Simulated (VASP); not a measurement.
# Si4W (Ccce) in VASP: a series of runs

Si4W is run at these levels: PBE; tasks: single point.

Program: VASP 6.6.1. These are calculated values, not measurements. Logs are shortened: lines on timing, memory, paths and dates and some standing lists are left out, and cuts for length are marked.

## Step 1: The cell of the first run

It takes space group Ccce (No. 68, orthorhombic). Conventional cell: a = 6.174 Å, b = 6.997 Å, c = 6.061 Å, α = 90.00°, β = 90.00°, γ = 90.00°. Within 2.9 Å of Si (site symmetry 1) lie 6 Si at 2.23 to 2.70 Å and 3 W at 2.49 to 2.84 Å. Within 3.3 Å of W (site symmetry 222) lie 12 Si at 2.49 to 2.84 Å.

## Step 2: Single point, PBE (13.09 Å³/atom)

The input, INCAR:

```
SYSTEM = Si4W
PREC = Accurate
ENCUT = 520
EDIFF = 1E-6
ISMEAR = 0
SIGMA = 0.1
LREAL = .False.
LASPH = .True.
NELM = 80
ALGO = Normal
ISIF = 2
LWAVE = .False.
LCHARG = .True.
GGA = PE
LELF = .True.
LVHAR = .True.
NBANDS = 41
```

The input, KPOINTS:

```
regular mesh
0
Gamma
  6 6 6
  0 0 0
```

The input, POSCAR:

```
Si4W
1.0
    3.0871329389     -3.4985280026      0.0000000000
    3.0871329389      3.4985280026      0.0000000000
    0.0000000000      0.0000000000      6.0608225608
Si W
8 2
Direct
    0.4990192610      0.7614108998      0.1415293206
    0.5009807390      0.2385891002      0.1415293206
    0.2385891002      0.5009807390      0.8584706794
    0.7614108998      0.4990192610      0.8584706794
   -0.0009807390      0.2614108998      0.3584706794
    0.7385891002      1.0009807390      0.6415293206
    1.0009807390      0.7385891002      0.3584706794
    0.2614108998     -0.0009807390      0.6415293206
    0.0000000000      0.0000000000      0.0000000000
    0.5000000000      0.5000000000      0.5000000000
```

Potentials or basis: VASP PAW PBE potentials, release 64 (Si, W_sv).

On the command line:

```
$ cat potpaw_PBE.64/Si/POTCAR potpaw_PBE.64/W_sv/POTCAR > POTCAR
$ mpirun -np 1 vasp_std > vasp.out
```

OUTCAR:

```text
SYSTEM = Si4W
   PREC = Accurate
   ENCUT = 520
   EDIFF = 1E-6
   ISMEAR = 0
   LREAL = .False.
   LASPH = .True.
   NELM = 80
   ISIF = 2
   GGA = PE

 ion  position               nearest neighbor table
   1  0.499  0.761  0.142-   2 2.23   3 2.35   2 2.44  10 2.49   4 2.51   9 2.61   7 2.66   7 2.70
                             9 2.84
   2  0.501  0.239  0.142-   1 2.23   4 2.35   1 2.44  10 2.49   3 2.51   9 2.61   5 2.66   5 2.70
                             9 2.84
   3  0.239  0.501  0.858-   4 2.23   1 2.35   4 2.44  10 2.49   2 2.51   9 2.61   8 2.66   8 2.70
                             9 2.84
   4  0.761  0.499  0.858-   3 2.23   2 2.35   3 2.44  10 2.49   1 2.51   9 2.61   6 2.66   6 2.70
                             9 2.84
   5  0.999  0.261  0.358-   7 2.23   6 2.35   7 2.44   9 2.49   8 2.51  10 2.61   2 2.66   2 2.70
                            10 2.84
   6  0.739  0.001  0.642-   8 2.23   5 2.35   8 2.44   9 2.49   7 2.51  10 2.61   4 2.66   4 2.70
                            10 2.84
   7  0.001  0.739  0.358-   5 2.23   8 2.35   5 2.44   9 2.49   6 2.51  10 2.61   1 2.66   1 2.70
                            10 2.84
   8  0.261  0.999  0.642-   6 2.23   7 2.35   6 2.44   9 2.49   5 2.51  10 2.61   3 2.66   3 2.70
                            10 2.84
   9  0.000  0.000  0.000-   5 2.49   6 2.49   7 2.49   8 2.49   2 2.61   3 2.61   4 2.61   1 2.61
                             3 2.84   4 2.84   1 2.84   2 2.84
  10  0.500  0.500  0.500-   1 2.49   2 2.49   3 2.49   4 2.49   7 2.61   6 2.61   8 2.61   5 2.61
                             7 2.84   8 2.84   5 2.84   6 2.84

  LATTYP: Found a base centered orthorhombic cell.
 ALAT       =     6.1742658778
 B/A-ratio  =     1.1332612077
 C/A-ratio  =     0.9816264283

  Lattice vectors:

 A1 = (   3.0871329389,  -3.4985280026,   0.0000000000)
 A2 = (   3.0871329389,   3.4985280026,   0.0000000000)
 A3 = (   0.0000000000,   0.0000000000,   6.0608225608)

Analysis of symmetry for initial positions (statically):
=====================================================================
 Subroutine PRICEL returns:
 Original cell was already a primitive cell.

 Routine SETGRP: Setting up the symmetry group for a
 base centered orthorhombic supercell.

 Subroutine GETGRP returns: Found  8 space group operations
 (whereof  4 operations were pure point group operations)
 out of a pool of  8 trial point group operations.

The static configuration has the point symmetry D_2 .
 The point group associated with its full space group is D_2h.

Analysis of symmetry for dynamics (positions and initial velocities):
=====================================================================
 Subroutine PRICEL returns:
 Original cell was already a primitive cell.

 Routine SETGRP: Setting up the symmetry group for a
 base centered orthorhombic supercell.

 Subroutine GETGRP returns: Found  8 space group operations
 (whereof  4 operations were pure point group operations)
 out of a pool of  8 trial point group operations.

The dynamic configuration has the point symmetry D_2 .
 The point group associated with its full space group is D_2h.

 Subroutine INISYM returns: Found  8 space group operations
 (whereof  4 operations are pure point group operations),
 and found     1 'primitive' translations

----------------------------------------------------------------------------------------

                                     Primitive cell

  volume of cell :     130.9189

  direct lattice vectors                    reciprocal lattice vectors
     3.087132939 -3.498528003  0.000000000     0.161962575 -0.142917250  0.000000000
     3.087132939  3.498528003  0.000000000     0.161962575  0.142917250  0.000000000
     0.000000000  0.000000000  6.060822561     0.000000000  0.000000000  0.164994106

  length of vectors
     4.665842686  4.665842686  6.060822561     0.216002815  0.216002815  0.164994106

  position of ions in fractional coordinates (direct lattice)
     0.499019261  0.761410900  0.141529321
     0.500980739  0.238589100  0.141529321
     0.238589100  0.500980739  0.858470679
     0.761410900  0.499019261  0.858470679
     0.999019261  0.261410900  0.358470679
     0.738589100  0.000980739  0.641529321
     0.000980739  0.738589100  0.358470679
     0.261410900  0.999019261  0.641529321
     0.000000000  0.000000000  0.000000000
     0.500000000  0.500000000  0.500000000

  ion indices of the primitive-cell ions
   primitive index   ion index
                 1           1
                 2           2
                 3           3
                 4           4
                 5           5
                 6           6
                 7           7
                 8           8
                 9           9
                10          10

----------------------------------------------------------------------------------------

 KPOINTS: regular mesh

Automatic generation of k-mesh.
 Grid dimensions read from file:
[... 42 lines left out ...]
   ISTART =      0    job   : 0-new  1-cont  2-samecut
   ICHARG =      2    charge: 1-file 2-atom 10-const
   ISPIN  =      1    spin polarized calculation?
   LNONCOLLINEAR =      F non collinear calculations
   LSORBIT =      F    spin-orbit coupling
   LASPH  =      T    aspherical Exc in radial PAW
   ENCUT  =  520.0 eV  38.22 Ry    6.18 a.u.   8.68  8.68 11.27*2*pi/ulx,y,z
   NELM   =     80;   NELMIN=  2; NELMDL= -5     # of ELM steps
   EDIFF  = 0.1E-05   stopping-criterion for ELM
   LREAL  =      F    real-space projection
   EDIFFG = 0.1E-04   stopping-criterion for IOM
   NSW    =      0    number of steps for IOM
   IBRION =     -1    ionic relax: 0-MD 1-quasi-New 2-CG
   NFREE  =      0    steps in history (QN), initial steepest desc. (CG)
   ISIF   =      2    stress and relaxation
   ISYM   =      2    0-nonsym 1-usesym 2-fastsym
   POTIM  = 0.5000    time-step for ionic-motion
   TEBEG  =    0.0;   TEEND  =   0.0 temperature during run
   PSTRESS=    0.0 pullay stress
   NELECT =      60.0000    total number of electrons
   NUPDOWN=      -1.0000    fix difference up-down
   EMIN   =  10.00;   EMAX   =-10.00  energy-range for DOS
   EFERMI =   0.00;   METHOD = LEGACY
   ISMEAR =     0;   SIGMA  =   0.10  broadening in eV -4-tet -1-fermi 0-gaus
   EFERMI_NEDOS =   21; number of points for ismear=-14 and -15
   IALGO  =     38    algorithm
   IMIX   =      4    mixing-type and parameters
     AMIX     =   0.40;   BMIX     =  1.00
     AMIX_MAG =   1.60;   BMIX_MAG =  1.00
  volume/ion in A,a.u.               =      13.09        88.35
  Fermi-wavevector in a.u.,A,eV,Ry     =   1.262189  2.385192 21.675739  1.593122
  Thomas-Fermi vector in A             =   2.395610
   LORBIT       =      0    0 simple, 1 ext, 2 COOP (PROOUT), +10 PAW based schemes
   GGA     = PE    functional components
   LHFCALC =     F    Hartree Fock is set to
   AEXX    =    0.0000 exact exchange contribution
   IVDW    =     0    specifies the selected vdW correction
   LEPSILON=     F    determine dielectric tensor
   LRPA    =     F    only Hartree local field effects (RPA)
 non-spin polarized calculation
 Gauss-broadening in eV      SIGMA  =   0.10
  energy-cutoff  :      520.00
  volume of cell :      130.92
 maximum number of plane-waves:      3547
   NGX = 17   NGY = 17   NGZ = 23

 number of electron      60.0000001 magnetization

 Free energy of the ion-electron system (eV)
  ---------------------------------------------------
  ext. energy  EPLUGINS =         0.00000000
  ---------------------------------------------------
  free energy    TOTEN  =       -67.40704627 eV

  energy without entropy =      -67.38806830  energy(sigma->0) =      -67.39755729

 E-fermi :  12.0959     XC(G=0): -12.1697

 val. band max:       12.0841188110   @ k =  -0.3333   0.1667   0.0000
 cond. band min:      12.1047233376   @ k =  -0.3333   0.3333   0.1667
 fundamental gap:      0.0206045266
 Fermi energy:        12.0958620848

 k-point     1 :       0.0000    0.0000    0.0000
  band No.  band energies     occupation
      1     -61.8781      2.00000
      2     -61.8779      2.00000
      3     -26.2719      2.00000
      4     -26.2692      2.00000
      5     -26.2370      2.00000
      6     -26.2242      2.00000
[... 1045 lines left out ...]
     40      15.9288      0.00000
     41      16.5591      0.00000

 [... further k-points ...]

------------------------ aborting loop because EDIFF is reached ----------------------------------------

  FORCE on cell =-STRESS in cart. coord.  units (eV):
  Direction    XX          YY          ZZ          XY          YZ          ZX
  --------------------------------------------------------------------------------------
  -------------------------------------------------------------------------------------
  Total       19.3387135     19.3013176     19.3671289      0.0000000      0.0000000      0.0000000
  in kB      236.6660223    236.2083728    237.0137678      0.0000000      0.0000000      0.0000000
  external PRESSURE =     236.6293876 kB  Pullay stress =       0.0000000 kB

 VOLUME and BASIS-vectors are now :
 -----------------------------------------------------------------------------
  energy-cutoff  :      520.00
  volume of cell :      130.92
      direct lattice vectors                 reciprocal lattice vectors
     3.087132939 -3.498528003  0.000000000     0.161962575 -0.142917250  0.000000000
     3.087132939  3.498528003  0.000000000     0.161962575  0.142917250  0.000000000
     0.000000000  0.000000000  6.060822561     0.000000000  0.000000000  0.164994106

 POSITION                                       TOTAL-FORCE (eV/Angst)
 -----------------------------------------------------------------------------------
      3.89112      0.91798      0.85778        -0.000127      0.006163     -0.011076
      2.28315     -0.91798      0.85778         0.000127     -0.006163     -0.011076
      2.28315      0.91798      5.20304         0.000127      0.006163      0.011076
      3.89112     -0.91798      5.20304        -0.000127     -0.006163      0.011076
      3.89112     -2.58054      2.17263        -0.000127      0.006163      0.011076
      2.28315     -2.58054      3.88820         0.000127      0.006163     -0.011076
      2.28315      2.58054      2.17263         0.000127     -0.006163      0.011076
      3.89112      2.58054      3.88820        -0.000127     -0.006163     -0.011076
      0.00000      0.00000      0.00000         0.000000      0.000000      0.000000
      3.08713      0.00000      3.03041         0.000000      0.000000      0.000000
 -----------------------------------------------------------------------------------
    total drift:                               -0.000000      0.000000      0.000000

  FREE ENERGIE OF THE ION-ELECTRON SYSTEM (eV)
  ---------------------------------------------------
  free  energy   TOTEN  =       -67.4070462694 eV

  energy  without entropy=      -67.3880683033  energy(sigma->0) =      -67.39755729
```

Wall time 2.2 min (1 thread of AMD EPYC 9R45 (Zen 5), shared host); peak memory 0.34 GiB.

Results:

| Item | Value |
| --- | --- |
| Free energy | -67.4070 eV |
| Pressure | 23.7 GPa |
| Largest force | 0.013 eV/Å |
| Band gap on the k mesh | zero (bands 30 and 31 overlap by 0.81 eV) |

Forces in eV/Å, atoms in the order of the input:
```
Si   0.000  0.006 -0.011
Si   0.000 -0.006 -0.011
Si   0.000  0.006  0.011
Si   0.000 -0.006  0.011
Si   0.000  0.006  0.011
Si   0.000  0.006 -0.011
Si   0.000 -0.006  0.011
Si   0.000 -0.006 -0.011
W    0.000  0.000  0.000
W    0.000  0.000  0.000
```

Levels at points of the mesh, in eV from the Fermi level:
```csv
k point,band 28,band 29,band 30,band 31,band 32,band 33
"(0.00, 0.00, 0.00)",-1.89,-0.85,-0.73,-0.62,1.31,1.73
"(0.50, 0.00, 0.00)",-2.20,-0.51,-0.51,0.64,0.64,2.06
"(0.50, 0.50, 0.00)",-1.19,-0.92,-0.11,0.03,0.81,1.72
"(0.00, 0.00, 0.50)",-2.08,-1.41,-1.41,-0.45,-0.45,1.40
"(0.50, 0.00, 0.50)",-2.69,0.12,0.12,1.29,1.29,1.77
"(0.50, 0.50, 0.50)",-1.98,-0.60,-0.60,-0.52,-0.52,2.39
```

Caveat: the cell stands under pressure; spin-orbit coupling is left out, which moves the levels of the heavy elements.

## Step 3: Single point, PBE (13.98 Å³/atom)

This run uses another cell than the first one, of 13.98 Å³/atom.

The input, INCAR:

```
SYSTEM = Si4W
PREC = Accurate
ENCUT = 520
EDIFF = 1E-6
ISMEAR = 0
SIGMA = 0.1
LREAL = .False.
LASPH = .True.
NELM = 60
ALGO = Normal
ISIF = 2
LWAVE = .False.
LCHARG = .False.
GGA = PE
NBANDS = 41
```

KPOINTS is that of step 2.

The input, POSCAR:

```
Si4W
1.0
    3.1164967517     -3.6468122414      0.0000000000
    3.1164967517      3.6468122414      0.0000000000
    0.0000000000      0.0000000000      6.1522978756
Si W
8 2
Direct
    0.5010049626      0.7614858057      0.1410059588
    0.4989950374      0.2385141943      0.1410059588
    0.2385141943      0.4989950374      0.8589940412
    0.7614858057      0.5010049626      0.8589940412
    0.0010049626      0.2614858057      0.3589940412
    0.7385141943      0.9989950374      0.6410059588
    0.9989950374      0.7385141943      0.3589940412
    0.2614858057      0.0010049626      0.6410059588
    0.0000000000      0.0000000000      0.0000000000
    0.5000000000      0.5000000000      0.5000000000
```

Potentials or basis: VASP PAW PBE potentials, release 64 (Si, W_sv).

On the command line:

```
$ cat potpaw_PBE.64/Si/POTCAR potpaw_PBE.64/W_sv/POTCAR > POTCAR
$ mpirun -np 1 vasp_std > vasp.out
```

It took 2.3 min on 1 thread of AMD EPYC 9R45 (Zen 5), shared host; peak memory 0.35 GiB.

It converged, with:

```
Free energy            : -68.3209 eV
Pressure               : 9.9 GPa
Largest force          : 0.011 eV/Å
Band gap on the k mesh : zero (bands 30 and 31 overlap by 0.78 eV)
```

Forces on the atoms (eV/Å):
```
Si  -0.003  0.006 -0.008
Si   0.003 -0.006 -0.008
Si   0.003  0.006  0.008
Si  -0.003 -0.006  0.008
Si  -0.003  0.006  0.008
Si   0.003  0.006 -0.008
Si   0.003 -0.006  0.008
Si  -0.003 -0.006 -0.008
W    0.000  0.000  0.000
W    0.000  0.000  0.000
```

Stress tensor (GPa, compression positive):
```
9.96 0.00 0.00
0.00 9.90 0.00
0.00 0.00 9.85
```

Levels at points of the mesh, in eV from the Fermi level:
| k point | band 26 | band 27 | band 28 | band 29 | band 30 | band 31 | band 32 | band 33 | band 34 | band 35 |
| --- | --- | --- | --- | --- | --- | --- | --- | --- | --- | --- |
| (0.00, 0.00, 0.00) | -2.63 | -2.46 | -1.51 | -0.75 | -0.71 | -0.49 | 1.13 | 1.68 | 2.23 | 2.47 |
| (0.50, 0.00, 0.00) | -2.61 | -1.83 | -1.83 | -0.37 | -0.37 | 0.48 | 0.48 | 2.11 | 2.11 | 2.75 |
| (0.50, 0.50, 0.00) | -1.67 | -0.98 | -0.90 | -0.85 | -0.11 | 0.23 | 0.92 | 1.88 | 1.90 | 2.25 |
| (0.00, 0.00, 0.50) | -2.24 | -1.79 | -1.79 | -1.62 | -1.62 | -0.18 | -0.18 | 1.79 | 1.79 | 2.24 |
| (0.50, 0.00, 0.50) | -2.63 | -2.28 | -2.28 | -0.02 | -0.02 | 1.31 | 1.31 | 1.76 | 1.76 | 2.52 |
| (0.50, 0.50, 0.50) | -2.07 | -1.62 | -1.62 | -0.56 | -0.56 | -0.45 | -0.45 | 2.52 | 2.52 | 2.87 |

Caveat: the cell stands under pressure; spin-orbit coupling is left out, which moves the levels of the heavy elements.

## Step 4: Single point, PBE

This run uses another cell than the first one, of 14.88 Å³/atom.

The input, INCAR:

```
  PREC = Accurate
  ENCUT = 520
  EDIFF = 1E-7
  ISMEAR = 0
  SIGMA = 0.1
  LREAL = False
  LASPH = True
  NELM = 100
  ALGO = Normal
  ISIF = 2
  LWAVE = False
  LCHARG = False
  GGA = PE
  NBANDS = 41
```

The input, KPOINTS:

```
regular mesh
0
Gamma
  6 6 6
```

The input, POSCAR:

```
Si4W
1.0
    3.1521763663     -3.7830886145      0.0000000000
    3.1521763663      3.7830886145      0.0000000000
    0.0000000000      0.0000000000      6.2378160090
Si W
8 2
Direct
    0.5039344462      0.7612566387      0.1405589151
    0.4960655538      0.2387433613      0.1405589151
    0.2387433613      0.4960655538      0.8594410849
    0.7612566387      0.5039344462      0.8594410849
    0.0039344462      0.2612566387      0.3594410849
    0.7387433613      0.9960655538      0.6405589151
    0.9960655538      0.7387433613      0.3594410849
    0.2612566387      0.0039344462      0.6405589151
    0.0000000000      0.0000000000      0.0000000000
    0.5000000000      0.5000000000      0.5000000000
```

On the command line:

```
$ cat potpaw_PBE.64/Si/POTCAR potpaw_PBE.64/W_sv/POTCAR > POTCAR
$ mpirun -np 1 vasp_std > vasp.out
```

Run time: 3.3 min. Hardware: 1 thread of AMD EPYC 9R45 (Zen 5), shared host; peak memory 0.37 GiB.

It converged, with:

| Item | Value |
| --- | --- |
| Free energy | -68.5810 eV |
| Pressure | 0.0 GPa |
| Largest force | 0.013 eV/Å |
| Band gap on the k mesh | zero (bands 30 and 31 overlap by 0.84 eV) |

Forces on the atoms (eV/Å):
```
Si   0.004  0.006 -0.010
Si  -0.004 -0.006 -0.010
Si  -0.004  0.006  0.010
Si   0.004 -0.006  0.010
Si   0.004  0.006  0.010
Si  -0.004  0.006 -0.010
Si  -0.004 -0.006  0.010
Si   0.004 -0.006 -0.010
W    0.000  0.000  0.000
W    0.000  0.000  0.000
```

Levels at points of the mesh, in eV from the Fermi level:
```
           k point  band 26  band 27  band 28  band 29  band 30  band 31  band 32  band 33  band 34  band 35
(0.00, 0.00, 0.00)    -2.43    -2.13    -1.23    -0.76    -0.65    -0.22     1.00     1.61     2.46     2.51
(0.50, 0.00, 0.00)    -2.30    -1.56    -1.56    -0.29    -0.29     0.42     0.42     2.09     2.09     2.80
(0.50, 0.50, 0.00)    -1.38    -0.88    -0.69    -0.60    -0.07     0.40     0.97     1.70     2.04     2.55
(0.00, 0.00, 0.50)    -2.06    -1.70    -1.70    -1.52    -1.52     0.03     0.03     2.04     2.04     2.10
(0.50, 0.00, 0.50)    -2.29    -1.96    -1.96    -0.11    -0.11     1.29     1.29     1.72     1.72     2.53
(0.50, 0.50, 0.50)    -1.88    -1.33    -1.33    -0.56    -0.56    -0.36    -0.36     2.61     2.61     2.74
```

Caveat: spin-orbit coupling is left out, which moves the levels of the heavy elements.

## Step 5: Overview

| cell | gap on the mesh (eV) | pressure (GPa) | largest force (eV/Å) |
| --- | --- | --- | --- |
| a = 4.666, b = 4.666, c = 6.061 Å, angles 90.0, 90.0, 97.1°, 10 atoms, atomic positions A | none | 23.7 | 0.01 |
| a = 4.797, b = 4.797, c = 6.152 Å, angles 90.0, 90.0, 99.0°, 10 atoms, atomic positions B | none | 9.9 | 0.01 |
| a = 4.924, b = 4.924, c = 6.238 Å, angles 90.0, 90.0, 100.4°, 10 atoms, atomic positions C | none | 0.0 | 0.01 |

Alike in all rows: task single point; level PBE; potentials or basis VASP PAW PBE potentials, release 64 (Si, W_sv); no spin polarisation; k mesh 6 × 6 × 6; cutoff (eV) 520; smearing gaussian 0.1 eV.

Caveats: spin-orbit coupling is left out, which moves the levels of the heavy elements; the cell stands under pressure (at least some runs).

Absolute energies hang on the potentials; compare differences alone.

The gap in the log of VASP goes by the Fermi energy; the results here count the filled bands.